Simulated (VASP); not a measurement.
A run of VASP 6.6.1:

Contents of INCAR:

```
SYSTEM = CaGe2N3
PREC = Accurate
ENCUT = 520
EDIFF = 1E-6
ISMEAR = 0
SIGMA = 0.1
LREAL = .FALSE.
LASPH = .TRUE.
NELM = 100
ALGO = Normal
ISIF = 2
LWAVE = .FALSE.
LCHARG = .FALSE.
GGA = PE
NBANDS = 36
```

File KPOINTS:

```
Automatic mesh
0
G
  8 8 10
  0 0 0
```

The input POSCAR:

```
CaGe2N3
1.0
    2.9813348641     -4.4042123485      0.1233175122
    2.9813348641      4.4042123485      0.1233175122
   -0.2428576742      0.0000000000      3.5503536373
Ca Ge N
1 2 3
Direct
    0.0000000000      0.0000000000      0.0000000000
    0.3601657985      0.6398342015      0.0000000000
    0.6398342015      0.3601657985      0.0000000000
    0.5000000000      0.5000000000      0.5000000000
    0.0000000000      0.5000000000      0.0000000000
    0.5000000000      0.0000000000      0.0000000000
```

Potentials or basis: VASP PAW PBE potentials, release 64 (Ca_sv, Ge_d, N).

The run is started by

```bash
$ cat potpaw_PBE.64/Ca_sv/POTCAR potpaw_PBE.64/Ge_d/POTCAR potpaw_PBE.64/N/POTCAR > POTCAR
$ mpirun -np 1 vasp_std > vasp.out
```

Hardware: 1 thread of Intel(R) Xeon(R) Platinum 8259CL CPU @ 2.50GHz (Skylake/Cascade Lake), on a shared host.

Question: How long does it take, and how much memory?

Answer: Wall time 13 min on 1 thread of Intel(R) Xeon(R) Platinum 8259CL CPU @ 2.50GHz (Skylake/Cascade Lake) (shared host), peak memory 0.62 GiB. Counts: scf iterations 16, k points 186.
